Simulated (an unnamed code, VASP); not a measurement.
**Two plane-wave programs on BaF2**

```
Ba F
1.0
     0.00000    3.10005    3.10005
     3.10005    0.00000    3.10005
     3.10005    3.10005    0.00000
Ba F
1 2
Direct
  0.00000 0.00000 0.00000
  0.25000 0.25000 0.25000
  0.75000 0.75000 0.75000
```

Alike in both runs: task relaxation of cell and atoms; functional PBE; k mesh 6 × 6 × 6; occupations gaussian, width 0.02 eV; no spin polarisation.

```csv
,VASP,unnamed code
version,VASP 6.6.1,unnamed code
potentials or method,"VASP PAW PBE potentials, release 64 (Ba_sv, F_h)","scalar-relativistic, plane waves, PAW"
plane-wave cutoff (eV),1350,420
valence electrons in the cell,24,24
```

VASP gave:

- gap on the k mesh at the Fermi level, each at its own relaxed structure (eV): 6.62
- relaxed volume (Å³/atom): 20.61
- relaxed length of the cell vector where the two differ most in proportion (Å): 4.439

Estimate the unnamed code's values.

gap on the k mesh at the Fermi level, each at its own relaxed structure (eV): 6.75; relaxed volume (Å³/atom): 20.31; relaxed length of the cell vector where the two differ most in proportion (Å): 4.417.

Spin-orbit coupling is off throughout.

Time and hardware:

- unnamed code: 7.1 s of wall time on 1 thread (processor not recorded), started by `dft run input.yaml --threads 1 --pin off --max-ram 2560MiB --backend cpu --events-out ev --progress --plain --runs-dir out`.

Each run was timed once on a host shared with other jobs, which can slow it. The unnamed code's time covers its whole relaxation, of 6 steps. The unnamed code was a development build.
